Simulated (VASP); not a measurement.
# SiO2 (P4_32_12) in VASP: notebook

Runs on SiO2. Level: LDA. Tasks: single point.

Program: VASP 6.6.1. These are calculated values, not measurements. Logs are shortened: lines on timing, memory, paths and dates and some standing lists are left out, and cuts for length are marked.

## Step 1: The cell of the first run

It takes space group P4_32_12 (No. 96, tetragonal). The conventional cell has a = 4.800 Å, b = 4.800 Å, c = 6.672 Å, α = 90.00°, β = 90.00°, γ = 90.00°. Within 2.1 Å of Si (site symmetry 2) lie 4 O at 1.61 Å. Within 2.1 Å of O (site symmetry 1) lie 2 Si at 1.61 Å.

## Step 2: Single point, LDA (equal strain along all axes, cell held: -3.0 %, then relaxed in part)

The input, INCAR:

```
SYSTEM = SiO2
ALGO = Normal ; EDIFF = 1E-7
ENCUT = 520 ; GGA = CA
ISIF = 2 ; ISMEAR = 0
LASPH = .True. ; LCHARG = .True.
LELF = .True. ; LREAL = .False.
LVHAR = .True. ; LWAVE = .False.
NBANDS = 44 ; NELM = 100
PREC = Accurate ; SIGMA = 0.02
```

The input, KPOINTS:

```
k-points
0
Gamma
  6 6 4
  0 0 0
```

The input, POSCAR:

```
SiO2
1.0
    4.7998953558      0.0000000000      0.0000000000
    0.0000000000      4.7998953558      0.0000000000
    0.0000000000      0.0000000000      6.6719517639
Si O
4 8
Direct
    0.1820855911      0.1820855911      0.0000000000
    0.3179144089      0.6820855911      0.7500000000
    0.6820855911      0.3179144089      0.2500000000
    0.8179144089      0.8179144089      0.5000000000
    0.6404488227      0.7317364004      0.6953145810
    0.3595511773      0.2682635996      0.1953145810
    0.7317364004      0.6404488227      0.3046854190
    0.2317364004      0.8595511773      0.9453145810
    0.2682635996      0.3595511773      0.8046854190
    0.1404488227      0.7682635996      0.5546854190
    0.8595511773      0.2317364004      0.0546854190
    0.7682635996      0.1404488227      0.4453145810
```

Potentials or basis: VASP PAW LDA potentials, release 64 (Si, O).

Run with:

```sh
cat potpaw_LDA.64/Si/POTCAR potpaw_LDA.64/O/POTCAR > POTCAR
mpirun -np 1 vasp_std > vasp.out
```

OUTCAR:

```text
SYSTEM = SiO2
   EDIFF = 1E-7
   ENCUT = 520
   GGA = CA
   ISIF = 2
   ISMEAR = 0
   LASPH = .True.
   LREAL = .False.
   NELM = 100
   PREC = Accurate

 ion  position               nearest neighbor table
   1  0.182  0.182  0.000-   8 1.61  11 1.61   9 1.61   6 1.61   2 2.99   3 2.99   2 2.99   3 2.99

   2  0.318  0.682  0.750-   5 1.61   9 1.61   8 1.61  10 1.61   1 2.99   4 2.99   1 2.99   4 2.99

   3  0.682  0.318  0.250-   6 1.61   7 1.61  11 1.61  12 1.61   1 2.99   4 2.99   4 2.99   1 2.99

   4  0.818  0.818  0.500-  10 1.61  12 1.61   5 1.61   7 1.61   2 2.99   3 2.99   3 2.99   2 2.99

   5  0.640  0.732  0.695-   2 1.61   4 1.61
   6  0.360  0.268  0.195-   3 1.61   1 1.61
   7  0.732  0.640  0.305-   3 1.61   4 1.61
   8  0.232  0.860  0.945-   1 1.61   2 1.61
   9  0.268  0.360  0.805-   2 1.61   1 1.61
  10  0.140  0.768  0.555-   4 1.61   2 1.61
  11  0.860  0.232  0.055-   1 1.61   3 1.61
  12  0.768  0.140  0.445-   4 1.61   3 1.61

  LATTYP: Found a simple tetragonal cell.
 ALAT       =     4.7998953558
 C/A-ratio  =     1.3900202545

  Lattice vectors:

 A1 = (   4.7998953558,   0.0000000000,   0.0000000000)
 A2 = (   0.0000000000,   4.7998953558,   0.0000000000)
 A3 = (   0.0000000000,   0.0000000000,   6.6719517639)

Analysis of symmetry for initial positions (statically):
=====================================================================
 Subroutine PRICEL returns:
 Original cell was already a primitive cell.

 Routine SETGRP: Setting up the symmetry group for a
 simple tetragonal supercell.

 Subroutine GETGRP returns: Found  8 space group operations
 (whereof  2 operations were pure point group operations)
 out of a pool of 16 trial point group operations.

The static configuration has the point symmetry C_2 .
 The point group associated with its full space group is D_4 .

Analysis of symmetry for dynamics (positions and initial velocities):
=====================================================================
 Subroutine PRICEL returns:
 Original cell was already a primitive cell.

 Routine SETGRP: Setting up the symmetry group for a
 simple tetragonal supercell.

 Subroutine GETGRP returns: Found  8 space group operations
 (whereof  2 operations were pure point group operations)
 out of a pool of 16 trial point group operations.

[... 129 lines left out ...]
   POTIM  = 0.5000    time-step for ionic-motion
   TEBEG  =    0.0;   TEEND  =   0.0 temperature during run
   PSTRESS=    0.0 pullay stress
   NELECT =      64.0000    total number of electrons
   NUPDOWN=      -1.0000    fix difference up-down
   EMIN   =  10.00;   EMAX   =-10.00  energy-range for DOS
   EFERMI =   0.00;   METHOD = LEGACY
   ISMEAR =     0;   SIGMA  =   0.02  broadening in eV -4-tet -1-fermi 0-gaus
   EFERMI_NEDOS =   21; number of points for ismear=-14 and -15
   IALGO  =     38    algorithm
   IMIX   =      4    mixing-type and parameters
     AMIX     =   0.40;   BMIX     =  1.00
     AMIX_MAG =   1.60;   BMIX_MAG =  1.00
  volume/ion in A,a.u.               =      12.81        86.44
  Fermi-wavevector in a.u.,A,eV,Ry     =   1.222445  2.310086 20.332164  1.494372
  Thomas-Fermi vector in A             =   2.357592
   LORBIT       =      0    0 simple, 1 ext, 2 COOP (PROOUT), +10 PAW based schemes
   GGA     = CA    functional components
   LHFCALC =     F    Hartree Fock is set to
   AEXX    =    0.0000 exact exchange contribution
   IVDW    =     0    specifies the selected vdW correction
   LEPSILON=     F    determine dielectric tensor
   LRPA    =     F    only Hartree local field effects (RPA)
 non-spin polarized calculation
 Gauss-broadening in eV      SIGMA  =   0.02
  energy-cutoff  :      520.00
  volume of cell :      153.72
 maximum number of plane-waves:      4176
 NGX is ok and might be reduce to    36

 number of electron      64.0000013 magnetization

 Free energy of the ion-electron system (eV)
  ---------------------------------------------------
  ext. energy  EPLUGINS =         0.00000000
  ---------------------------------------------------
  free energy    TOTEN  =      -103.66749559 eV

  energy without entropy =     -103.66749559  energy(sigma->0) =     -103.66749559

 E-fermi :   0.8357     XC(G=0):  -9.6594

 val. band max:        0.7024711875   @ k =   0.0000   0.0000   0.0000
 cond. band min:       6.4181543120   @ k =   0.0000   0.0000   0.0000
 fundamental gap:      5.7156831245
 Fermi energy:         0.8357087533

 k-point     1 :       0.0000    0.0000    0.0000
  band No.  band energies     occupation
      1     -18.6505      2.00000
      2     -17.6508      2.00000
      3     -17.6508      2.00000
      4     -16.4257      2.00000
      5     -16.3040      2.00000
      6     -16.3040      2.00000
[... 1117 lines left out ...]
     43      12.0098      0.00000
     44      12.0104      0.00000

 [... further k-points ...]

------------------------ aborting loop because EDIFF is reached ----------------------------------------

  FORCE on cell =-STRESS in cart. coord.  units (eV):
  Direction    XX          YY          ZZ          XY          YZ          ZX
  --------------------------------------------------------------------------------------
  -------------------------------------------------------------------------------------
  Total        2.1282067      2.1282067      1.3947713      0.0000000      0.0000000      0.0000000
  in kB       22.1823701     22.1823701     14.5377485      0.0000000      0.0000000      0.0000000
  external PRESSURE =      19.6341629 kB  Pullay stress =       0.0000000 kB

 VOLUME and BASIS-vectors are now :
 -----------------------------------------------------------------------------
  energy-cutoff  :      520.00
  volume of cell :      153.72
      direct lattice vectors                 reciprocal lattice vectors
     4.799895356  0.000000000  0.000000000     0.208337875  0.000000000  0.000000000
     0.000000000  4.799895356  0.000000000     0.000000000  0.208337875  0.000000000
     0.000000000  0.000000000  6.671951764     0.000000000  0.000000000  0.149881180

 POSITION                                       TOTAL-FORCE (eV/Angst)
 -----------------------------------------------------------------------------------
      0.87399      0.87399      0.00000        -0.025580     -0.025580      0.000000
      1.52596      3.27394      5.00396         0.025580     -0.025580      0.000000
      3.27394      1.52596      1.66799        -0.025580      0.025580      0.000000
      3.92590      3.92590      3.33598         0.025580      0.025580      0.000000
      3.07409      3.51226      4.63911         0.026201     -0.008315      0.020738
      1.72581      1.28764      1.30313        -0.026201      0.008315      0.020738
      3.51226      3.07409      2.03285        -0.008315      0.026201     -0.020738
      1.11231      4.12576      6.30709        -0.008315     -0.026201      0.020738
      1.28764      1.72581      5.36882         0.008315     -0.026201     -0.020738
      0.67414      3.68758      3.70083         0.026201      0.008315     -0.020738
      4.12576      1.11231      0.36486        -0.026201     -0.008315     -0.020738
      3.68758      0.67414      2.97112         0.008315      0.026201      0.020738
 -----------------------------------------------------------------------------------
    total drift:                                0.000000     -0.000000     -0.000000

  FREE ENERGIE OF THE ION-ELECTRON SYSTEM (eV)
  ---------------------------------------------------
  free  energy   TOTEN  =      -103.6674955853 eV

  energy  without entropy=     -103.6674955853  energy(sigma->0) =     -103.66749559
```

OSZICAR:

```text
N       E                     dE             d eps       ncg     rms          rms(c)
DAV:   1     0.367077600803E+03    0.36708E+03   -0.33500E+04  2640   0.134E+03
DAV:   2    -0.912317566797E+02   -0.45831E+03   -0.44652E+03  3324   0.314E+02
DAV:   3    -0.116531071537E+03   -0.25299E+02   -0.25190E+02  3268   0.775E+01
DAV:   4    -0.116833048275E+03   -0.30198E+00   -0.30149E+00  3280   0.938E+00
DAV:   5    -0.116838137643E+03   -0.50894E-02   -0.50863E-02  3260   0.119E+00    0.300E+01
DAV:   6    -0.104000510815E+03    0.12838E+02   -0.48711E+01  3104   0.322E+01    0.151E+01
DAV:   7    -0.103800478335E+03    0.20003E+00   -0.14800E+00  3144   0.517E+00    0.522E+00
DAV:   8    -0.103686403572E+03    0.11407E+00   -0.77963E-02  3240   0.169E+00    0.201E+00
DAV:   9    -0.103667026818E+03    0.19377E-01   -0.26090E-02  3328   0.989E-01    0.291E-01
DAV:  10    -0.103667554520E+03   -0.52770E-03   -0.28113E-03  3156   0.265E-01    0.110E-01
DAV:  11    -0.103667493681E+03    0.60839E-04   -0.54437E-04  3204   0.124E-01    0.221E-02
DAV:  12    -0.103667495718E+03   -0.20370E-05   -0.20567E-05  3080   0.201E-02    0.797E-03
DAV:  13    -0.103667495509E+03    0.20912E-06   -0.47277E-06  3264   0.105E-02    0.279E-03
DAV:  14    -0.103667495585E+03   -0.76403E-07   -0.12072E-07  2156   0.204E-03
   1 F= -.10366750E+03 E0= -.10366750E+03  d E =-.416709E-23
```

stdout:

```text
POSCAR found type information on POSCAR SiO
 POSCAR found :  2 types and      12 ions
 scaLAPACK will be used
 LDA part: xc-table for (Slater(with rela. corr.)+CA(PZ))
 , standard interpolation
 POSCAR, INCAR and KPOINTS ok, starting setup
 FFT: planning ... GRIDC
 FFT: planning ... GRID_SOFT
 FFT: planning ... GRID
 WAVECAR not read
 entering main loop
```

It took 1.8 min on 1 thread of Intel Xeon 6975P-C (Granite Rapids), shared host; peak memory 0.27 GiB.

What came out:

* Free energy: -103.6675 eV
* Pressure: 2.0 GPa
* Largest force: 0.036 eV/Å
* Band gap on the k mesh: 5.72 eV

Forces in eV/Å, atoms in the order of the input:
```
Si  -0.026 -0.026  0.000
Si   0.026 -0.026  0.000
Si  -0.026  0.026  0.000
Si   0.026  0.026  0.000
O    0.026 -0.008  0.021
O   -0.026  0.008  0.021
O   -0.008  0.026 -0.021
O   -0.008 -0.026  0.021
O    0.008 -0.026 -0.021
O    0.026  0.008 -0.021
O   -0.026 -0.008 -0.021
O    0.008  0.026  0.021
```

Stress tensor (GPa, compression positive):
```
2.22 0.00 0.00
0.00 2.22 0.00
0.00 0.00 1.45
```

Caveat: the cell differs from its parent crystal (equal strain along all axes, cell held: -3.0 %, then relaxed in part).

## Step 3: Single point, LDA

The input, INCAR:

```
PREC     = Accurate       # precision mode
ENCUT    = 520            # plane-wave cutoff, eV
EDIFF    = 1E-7           # SCF threshold, eV
ISMEAR   = 0              # smearing method
SIGMA    = 0.02           # smearing width, eV
LREAL    = False          # projectors in reciprocal space
LASPH    = True           # aspherical terms in the spheres
NELM     = 80             # most SCF steps
ALGO     = Normal         # electronic algorithm
ISIF     = 2              # what is computed and relaxed
LWAVE    = False          # write WAVECAR
LCHARG   = False          # write CHGCAR
NBANDS   = 44             # bands
```

The input, KPOINTS:

```
Automatic mesh
0
Gamma
  6 6 4
```

POSCAR is that of step 2.

Potentials or basis: VASP PAW LDA potentials, release 64 (Si, O).

Run with:

```sh
cat potpaw_LDA.64/Si/POTCAR potpaw_LDA.64/O/POTCAR > POTCAR
mpirun -np 1 vasp_std > vasp.out
```

It took 1.7 min on 1 thread of Intel Xeon 6975P-C (Granite Rapids), shared host; peak memory 0.27 GiB.

Results (log left out):

```
Free energy            : -103.6675 eV
Pressure               : 2.0 GPa
Largest force          : 0.036 eV/Å
Band gap on the k mesh : 5.72 eV
```

Forces in eV/Å, atoms in the order of the input:
```
Si  -0.026 -0.026  0.000
Si   0.026 -0.026  0.000
Si  -0.026  0.026  0.000
Si   0.026  0.026  0.000
O    0.026 -0.008  0.021
O   -0.026  0.008  0.021
O   -0.008  0.026 -0.021
O   -0.008 -0.026  0.021
O    0.008 -0.026 -0.021
O    0.026  0.008 -0.021
O   -0.026 -0.008 -0.021
O    0.008  0.026  0.021
```

Stress tensor (GPa, compression positive):
```
2.22 0.00 0.00
0.00 2.22 0.00
0.00 0.00 1.45
```

Levels at points of the mesh, in eV from the valence-band top:
```tsv
k point	band 30	band 31	band 32	band 33	band 34	band 35
(0.00, 0.00, 0.00)	-0.44	-0.44	0.00	5.72	8.67	8.67
(0.50, 0.00, 0.00)	-0.74	-0.51	-0.51	7.88	7.88	9.08
(0.50, 0.50, 0.00)	-0.60	-0.50	-0.50	8.70	8.70	8.70
(0.00, 0.00, 0.50)	-0.66	-0.37	-0.37	7.11	7.11	9.04
(0.50, 0.00, 0.50)	-0.92	-0.23	-0.23	8.27	8.27	9.17
(0.50, 0.50, 0.50)	-0.52	-0.52	-0.52	9.13	9.13	9.13
```

## Step 4: Single point, LDA (equal strain along all axes, cell held: -1.5 %, then relaxed in part)

The input, INCAR:

```
SYSTEM = SiO2
PREC = Accurate ; ENCUT = 520
EDIFF = 1E-6 ; ISMEAR = 0
SIGMA = 0.02 ; LREAL = .FALSE.
LASPH = .TRUE. ; NELM = 80
ALGO = Normal ; ISIF = 2
LWAVE = .FALSE. ; LCHARG = .FALSE.
NBANDS = 44
```

The input, KPOINTS:

```
Automatic mesh
0
G
  6 6 4
  0 0 0
```

The input, POSCAR:

```
SiO2
1.0
    4.8741205417      0.0000000000      0.0000000000
    0.0000000000      4.8741205417      0.0000000000
    0.0000000000      0.0000000000      6.7751262757
Si O
4 8
Direct
    0.1888951544      0.1888951544      0.0000000000
    0.3111048456      0.6888951544      0.7500000000
    0.6888951544      0.3111048456      0.2500000000
    0.8111048456      0.8111048456      0.5000000000
    0.6267925595      0.7345222041      0.6893111262
    0.3732074405      0.2654777959      0.1893111262
    0.7345222041      0.6267925595      0.3106888738
    0.2345222041      0.8732074405      0.9393111262
    0.2654777959      0.3732074405      0.8106888738
    0.1267925595      0.7654777959      0.5606888738
    0.8732074405      0.2345222041      0.0606888738
    0.7654777959      0.1267925595      0.4393111262
```

Run with:

```sh
cat potpaw_LDA.64/Si/POTCAR potpaw_LDA.64/O/POTCAR > POTCAR
mpirun -np 1 vasp_std > vasp.out
```

Run time: 100 s. Hardware: 1 thread of Intel Xeon 6975P-C (Granite Rapids), shared host; peak memory 0.27 GiB.

Results (log left out):

- Free energy: -103.7212 eV
- Pressure: 1.2 GPa
- Largest force: 0.032 eV/Å
- Band gap on the k mesh: 5.63 eV

Forces on the atoms (eV/Å):
```
Si  -0.022 -0.022  0.000
Si   0.022 -0.022  0.000
Si  -0.022  0.022  0.000
Si   0.022  0.022  0.000
O    0.022 -0.004  0.023
O   -0.022  0.004  0.023
O   -0.004  0.022 -0.023
O   -0.004 -0.022  0.023
O    0.004 -0.022 -0.023
O    0.022  0.004 -0.023
O   -0.022 -0.004 -0.023
O    0.004  0.022  0.023
```

Stress tensor (GPa, compression positive):
```
1.31 0.00 0.00
0.00 1.31 0.00
0.00 0.00 0.94
```

Levels at points of the mesh, in eV from the valence-band top:
```tsv
k point	band 28	band 29	band 30	band 31	band 32	band 33	band 34	band 35	band 36	band 37
(0.00, 0.00, 0.00)	-1.30	-0.70	-0.37	-0.37	0.00	5.63	8.64	8.64	9.36	9.36
(0.50, 0.00, 0.00)	-0.98	-0.69	-0.69	-0.51	-0.51	7.75	7.75	9.05	9.05	9.74
(0.50, 0.50, 0.00)	-1.29	-0.59	-0.59	-0.52	-0.52	8.62	8.62	8.72	8.72	9.53
(0.00, 0.00, 0.50)	-0.96	-0.60	-0.60	-0.38	-0.38	6.97	6.97	9.11	9.11	9.74
(0.50, 0.00, 0.50)	-1.02	-0.93	-0.93	-0.20	-0.20	8.13	8.13	8.98	8.98	9.28
(0.50, 0.50, 0.50)	-1.34	-0.56	-0.56	-0.56	-0.56	9.10	9.10	9.10	9.10	9.72
```

Caveat: the cell differs from its parent crystal (equal strain along all axes, cell held: -1.5 %, then relaxed in part).

## Step 5: Single point, LDA

This run uses another cell than the first one, of 14.04 Å³/atom.

The input, INCAR:

```
SYSTEM = SiO2
PREC     = Accurate       ! precision mode
ENCUT    = 520            ! plane-wave cutoff, eV
EDIFF    = 1E-6           ! SCF threshold, eV
ISMEAR   = 0              ! smearing method
SIGMA    = 0.02           ! smearing width, eV
LREAL    = .FALSE.        ! projectors in reciprocal space
LASPH    = .TRUE.         ! aspherical terms in the spheres
NELM     = 60             ! most SCF steps
ALGO     = Normal         ! electronic algorithm
ISIF     = 2              ! what is computed and relaxed
LWAVE    = .FALSE.        ! write WAVECAR
LCHARG   = .TRUE.         ! write CHGCAR
LELF     = .TRUE.         ! ELF
LVHAR    = .TRUE.       
NBANDS   = 44             ! bands
```

KPOINTS is that of step 4.

The input, POSCAR:

```
SiO2
1.0
    4.9483457277      0.0000000000      0.0000000000
    0.0000000000      4.9483457277      0.0000000000
    0.0000000000      0.0000000000      6.8783007875
Si O
4 8
Direct
    0.1961473708      0.1961473708      0.0000000000
    0.3038526292      0.6961473708      0.7500000000
    0.6961473708      0.3038526292      0.2500000000
    0.8038526292      0.8038526292      0.5000000000
    0.6122954819      0.7375222713      0.6828354137
    0.3877045181      0.2624777287      0.1828354137
    0.7375222713      0.6122954819      0.3171645863
    0.2375222713      0.8877045181      0.9328354137
    0.2624777287      0.3877045181      0.8171645863
    0.1122954819      0.7624777287      0.5671645863
    0.8877045181      0.2375222713      0.0671645863
    0.7624777287      0.1122954819      0.4328354137
```

Run with:

```sh
cat potpaw_LDA.64/Si/POTCAR potpaw_LDA.64/O/POTCAR > POTCAR
mpirun -np 1 vasp_std > vasp.out
```

It took 1.8 min on 1 thread of Intel Xeon 6975P-C (Granite Rapids), shared host; peak memory 0.3 GiB.

The run converged. Its results:

| Item | Value |
| --- | --- |
| Free energy | -103.7461 eV |
| Pressure | 0.6 GPa |
| Largest force | 0.028 eV/Å |
| Band gap on the k mesh | 5.55 eV |

Forces on the atoms (eV/Å):
```
Si  -0.020 -0.020  0.000
Si   0.020 -0.020  0.000
Si  -0.020  0.020  0.000
Si   0.020  0.020  0.000
O    0.019 -0.003  0.020
O   -0.019  0.003  0.020
O   -0.003  0.019 -0.020
O   -0.003 -0.019  0.020
O    0.003 -0.019 -0.020
O    0.019  0.003 -0.020
O   -0.019 -0.003 -0.020
O    0.003  0.019  0.020
```

Levels at points of the mesh, in eV from the valence-band top:
```
           k point  band 28  band 29  band 30  band 31  band 32  band 33  band 34  band 35  band 36  band 37
(0.00, 0.00, 0.00)    -1.28    -0.69    -0.31    -0.31     0.00     5.55     8.60     8.60     9.13     9.13
(0.50, 0.00, 0.00)    -1.01    -0.66    -0.66    -0.50    -0.50     7.61     7.61     9.01     9.01     9.66
(0.50, 0.50, 0.00)    -1.33    -0.60    -0.60    -0.54    -0.54     8.53     8.53     8.69     8.69     9.52
(0.00, 0.00, 0.50)    -0.87    -0.55    -0.55    -0.40    -0.40     6.82     6.82     9.17     9.17     9.52
(0.50, 0.00, 0.50)    -1.02    -0.94    -0.94    -0.18    -0.18     7.99     7.99     8.76     8.76     9.09
(0.50, 0.50, 0.50)    -1.36    -0.61    -0.61    -0.61    -0.61     9.04     9.04     9.04     9.04     9.64
```

## Step 6: Summary

| cell | gap on the mesh (eV) | pressure (GPa) | largest force (eV/Å) |
| --- | --- | --- | --- |
| a = 4.800, b = 4.800, c = 6.672 Å, 12 atoms, atomic positions A | 5.72 | 2.0 | 0.04 |
| a = 4.874, b = 4.874, c = 6.775 Å, 12 atoms, atomic positions B | 5.63 | 1.2 | 0.03 |
| a = 4.948, b = 4.948, c = 6.878 Å, 12 atoms, atomic positions C | 5.55 | 0.6 | 0.03 |

Alike in all rows: task single point; level LDA; potentials or basis VASP PAW LDA potentials, release 64 (Si, O); no spin polarisation; k mesh 6 × 6 × 4; cutoff (eV) 520; smearing gaussian 0.02 eV.

Total energies depend on the potentials used, so only differences within one code and one set of settings carry meaning.
